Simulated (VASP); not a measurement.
# InSb (Pmm2) in VASP: further runs, part 2 of 2

VASP 6.6.1.

### 4 Single point, PBE (strain -0.050 along x and y, -0.050 along z)

Input file INCAR:

```
PREC = Accurate
ENCUT = 520
EDIFF = 1E-6
ISMEAR = 0
SIGMA = 0.15
LREAL = False
LASPH = True
NELM = 60
ALGO = Normal
ISIF = 2
LWAVE = False
LCHARG = True
GGA = PE
LELF = True
LVHAR = True
NBANDS = 16
```

Input file KPOINTS:

```
Automatic mesh
0
Gamma
  20 10 20
```

Input file POSCAR:

```
InSb
1.0
    2.9364731795      0.0000000000      0.0000000000
    0.0000000000      5.9221348778      0.0000000000
    0.0000000000      0.0000000000      2.9362114208
In Sb
1 1
Direct
    0.0000000000      0.0000000000      0.1245711321
    0.0000000000      0.5000000000      0.1254288679
```

Started as:

```
$ cat potpaw_PBE.64/In_d/POTCAR potpaw_PBE.64/Sb/POTCAR > POTCAR
$ mpirun -np 1 vasp_std > vasp.out
```

It took 5.1 min on 1 thread of AMD EPYC 9R45 (Zen 5), shared host; peak memory 0.65 GiB.

Results (log left out):

```
Free energy            : -6.3641 eV
Pressure               : 9.6 GPa
Band gap on the k mesh : zero (band 9 reaches 13.14 eV, above the bottom of band 10 at 6.42 eV)
```

Stress tensor (GPa, compression positive):
```
9.71 0.00 0.00
0.00 9.44 0.00
0.00 0.00 9.72
```

Levels at points of the mesh, in eV from the Fermi level:
```
           k point  band 6  band 7  band 8  band 9  band 10  band 11  band 12  band 13
(0.00, 0.00, 0.00)  -12.61   -7.32   -5.46    4.69     4.69     5.64     8.02     8.77
(0.50, 0.00, 0.00)   -9.33   -5.96   -3.11   -2.75    -2.00     2.65     7.41     8.80
(0.00, 0.50, 0.00)  -12.47   -9.00   -1.03   -0.01     4.93     4.93     8.05     8.82
(0.50, 0.50, 0.00)   -9.30   -5.64   -5.13   -2.98     2.14     3.32     5.72     6.69
(0.00, 0.00, 0.50)   -9.32   -5.96   -3.11   -2.74    -2.00     2.65     7.41     8.80
(0.50, 0.00, 0.50)   -5.76   -3.44   -3.44   -0.13     1.00     1.00     1.71     2.37
(0.00, 0.50, 0.50)   -9.29   -5.64   -5.13   -2.98     2.14     3.33     5.72     6.69
(0.50, 0.50, 0.50)   -5.78   -3.18   -3.18   -1.37     0.14     0.14     2.63     4.59
```

Caveat: the cell differs from its parent crystal (strain -0.050 along x and y, -0.050 along z); spin-orbit coupling is left out, which moves the levels of the heavy elements.

### 5 Single point, PBE (strain -0.050 along x and y, -0.025 along z)

Input file INCAR:

```
SYSTEM = InSb
PREC     = Accurate       ! precision mode
ENCUT    = 520            ! plane-wave cutoff, eV
EDIFF    = 1E-6           ! SCF threshold, eV
ISMEAR   = 0              ! smearing method
SIGMA    = 0.15           ! smearing width, eV
LREAL    = .FALSE.        ! projectors in reciprocal space
LASPH    = .TRUE.         ! aspherical terms in the spheres
NELM     = 80             ! most SCF steps
ALGO     = Normal         ! electronic algorithm
ISIF     = 2              ! what is computed and relaxed
LWAVE    = .FALSE.        ! write WAVECAR
LCHARG   = .FALSE.        ! write CHGCAR
GGA      = PE             ! functional
NBANDS   = 16             ! bands
```

Input file KPOINTS:

```
Automatic mesh
0
G
  20 10 20
  0 0 0
```

POSCAR: that of step 4 with these lines changed.

```diff
@@ -4,3 +4,3 @@
     0.0000000000      5.9221348778      0.0000000000
-    0.0000000000      0.0000000000      2.9362114208
+    0.0000000000      0.0000000000      3.0134801424
 In Sb
```

Started as:

```
$ cat potpaw_PBE.64/In_d/POTCAR potpaw_PBE.64/Sb/POTCAR > POTCAR
$ mpirun -np 1 vasp_std > vasp.out
```

Run time: 4.4 min. Hardware: 1 thread of AMD EPYC 9R45 (Zen 5), shared host; peak memory 0.66 GiB.

Results (log left out):

* Free energy: -6.4286 eV
* Pressure: 7.5 GPa
* Band gap on the k mesh: zero (band 9 reaches 12.24 eV, above the bottom of band 10 at 6.13 eV)

Stress tensor (GPa, compression positive):
```
8.43 0.00 0.00
0.00 8.39 0.00
0.00 0.00 5.66
```

Levels at points of the mesh, in eV from the Fermi level:
| k point | band 6 | band 7 | band 8 | band 9 | band 10 | band 11 | band 12 | band 13 |
| --- | --- | --- | --- | --- | --- | --- | --- | --- |
| (0.00, 0.00, 0.00) | -12.35 | -7.12 | -5.26 | 4.10 | 4.94 | 5.85 | 7.84 | 8.84 |
| (0.50, 0.00, 0.00) | -9.04 | -5.75 | -2.90 | -2.54 | -1.82 | 2.82 | 6.80 | 9.03 |
| (0.00, 0.50, 0.00) | -12.19 | -8.81 | -0.82 | 0.19 | 4.35 | 5.19 | 7.89 | 8.13 |
| (0.50, 0.50, 0.00) | -9.00 | -5.41 | -4.94 | -2.81 | 2.36 | 3.54 | 5.90 | 6.83 |
| (0.00, 0.00, 0.50) | -9.43 | -5.69 | -3.31 | -2.82 | -1.83 | 2.71 | 7.35 | 8.69 |
| (0.50, 0.00, 0.50) | -5.89 | -3.49 | -3.12 | -0.20 | 0.89 | 1.19 | 1.47 | 2.46 |
| (0.00, 0.50, 0.50) | -9.39 | -5.34 | -5.31 | -2.86 | 2.03 | 3.21 | 5.85 | 6.75 |
| (0.50, 0.50, 0.50) | -5.90 | -3.23 | -2.84 | -1.53 | 0.02 | 0.28 | 2.76 | 4.59 |

Caveat: the cell differs from its parent crystal (strain -0.050 along x and y, -0.025 along z); spin-orbit coupling is left out, which moves the levels of the heavy elements.

### 6 Single point, PBE (strain -0.050 along x and y, +0.000 along z)

Input file INCAR:

```
SYSTEM = InSb
  PREC = Accurate
  ENCUT = 520
  EDIFF = 1E-6
  ISMEAR = 0
  SIGMA = 0.15
  LREAL = .False.
  LASPH = .True.
  NELM = 80
  ALGO = Normal
  ISIF = 2
  LWAVE = .False.
  LCHARG = .True.
  GGA = PE
  LELF = .True.
  LVHAR = .True.
  NBANDS = 16
```

Input file KPOINTS:

```
regular mesh
0
Gamma
  20 10 20
  0 0 0
```

POSCAR: that of step 5 with these lines changed.

```diff
@@ -4,3 +4,3 @@
     0.0000000000      5.9221348778      0.0000000000
-    0.0000000000      0.0000000000      3.0134801424
+    0.0000000000      0.0000000000      3.0907488640
 In Sb
```

Potentials or basis: VASP PAW PBE potentials, release 64 (In_d, Sb).

Started as:

```
$ cat potpaw_PBE.64/In_d/POTCAR potpaw_PBE.64/Sb/POTCAR > POTCAR
$ mpirun -np 1 vasp_std > vasp.out
```

Wall time 4.8 min (1 thread of AMD EPYC 9R45 (Zen 5), shared host); peak memory 0.68 GiB.

Results (log left out):

```
Free energy            : -6.4611 eV
Pressure               : 5.8 GPa
Band gap on the k mesh : zero (band 9 reaches 11.42 eV, above the bottom of band 10 at 5.94 eV)
```

Stress tensor (GPa, compression positive):
```
7.82 0.00 0.00
0.00 7.44 0.00
0.00 0.00 2.15
```

Levels at points of the mesh, in eV from the Fermi level:
```tsv
k point	band 7	band 8	band 9	band 10	band 11	band 12
(0.00, 0.00, 0.00)	-6.92	-5.08	3.57	5.17	6.04	7.54
(0.50, 0.00, 0.00)	-5.54	-2.70	-2.35	-1.65	2.97	6.25
(0.00, 0.50, 0.00)	-8.62	-0.63	0.37	3.83	5.43	7.50
(0.50, 0.50, 0.00)	-5.20	-4.75	-2.65	2.56	3.74	6.07
(0.00, 0.00, 0.50)	-5.44	-3.49	-2.88	-1.66	2.77	7.30
(0.50, 0.00, 0.50)	-3.52	-2.81	-0.26	0.80	1.26	1.38
(0.00, 0.50, 0.50)	-5.45	-5.06	-2.74	1.93	3.11	5.98
(0.50, 0.50, 0.50)	-3.25	-2.51	-1.66	-0.08	0.43	2.89
```

Caveat: the cell differs from its parent crystal (strain -0.050 along x and y, +0.000 along z); spin-orbit coupling is left out, which moves the levels of the heavy elements.

### 7 Overview

```tsv
cell	gap on the mesh (eV)	pressure (GPa)
a = 2.936, b = 5.922, c = 3.168 Å, 2 atoms	none	4.5
a = 3.091, b = 6.234, c = 2.936 Å, 2 atoms	none	2.8
a = 2.936, b = 5.922 Å, 2 atoms	none	9.6
a = 2.936, b = 5.922, c = 3.013 Å, 2 atoms	none	7.5
a = 2.936, b = 5.922, c = 3.091 Å, 2 atoms	none	5.8
```

Alike in all rows: task single point; level PBE; potentials or basis VASP PAW PBE potentials, release 64 (In_d, Sb); no spin polarisation; k mesh 20 × 10 × 20; cutoff (eV) 520; smearing gaussian 0.15 eV.

Caveats: spin-orbit coupling is left out, which moves the levels of the heavy elements.

Absolute energies hang on the potentials; compare differences alone.
